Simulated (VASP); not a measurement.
ScW:

```
Sc W
1.0
     2.90491    0.00000    0.00000
     0.00000    2.90491    0.00000
     0.00000    0.00000    3.58182
Sc W
1 1
Direct
  0.00000 0.00000 0.00000
  0.50000 0.50000 0.50000
```

The cell was generated, and may not be a known phase.

```yaml
Program: VASP 6.6.1
Task: relaxation of cell and atoms
Functional: PBE
Potentials_or_basis: VASP PAW PBE potentials, release 64 (Sc_sv, W_sv)
Cutoff: 500 eV
k_mesh: 7 × 7 × 6
Occupations: gaussian, width 0.2 eV
Spin: no spin polarisation
```

At the start: pressure 40.7 GPa; volume 15.11 Å³/atom.

**Question.** How do energy, volume and symmetry change on relaxing?

**Answer.** Over 12 steps the energy falls by 582.5 meV/atom and the volume is 18.45 Å³/atom (+22.1 %); space group P4/mmm (No. 123, to 0.1 Å) before and after.

Step by step:
```
step  energy change (eV)  largest force (eV/Å)  pressure (GPa)  volume (Å³)
   1              0.0000                0.0000           40.73        30.23
   2              0.4447                0.0000          -22.47        50.34
   3             -0.7400                0.0000           -1.94        37.68
   4             -0.7432                0.0000           -0.40        37.24
   5             -0.7434                0.0000            0.13        37.09
   6             -0.7604                0.0000            0.11        37.16
   7             -0.8261                0.0000            0.09        37.30
   8             -1.0490                0.0000           -0.65        37.27
   9             -0.9366                0.0000            3.47        36.06
  10             -1.1549                0.0000           -0.40        37.03
  11             -1.1636                0.0000            0.03        36.85
  12             -1.1651                0.0000           -0.12        36.90
```

Final structure:
```
Sc W
1.0
     2.78254    0.00000    0.00000
     0.00000    2.78254    0.00000
     0.00000    0.00000    4.76632
Sc W
1 1
Direct
  0.00000 0.00000 0.00000
  0.50000 0.50000 0.50000
```

Caveat: the volume moved by over 15 % at a fixed basis, so the end points are rough.

Run time: the PBE cell relaxation behind this (2 atoms in its input) took 5.8 min of wall time on one MPI rank of Intel Xeon 8481C. Launch command: `mpirun -np 1 vasp_std > vasp.out`. The host was shared with other jobs.
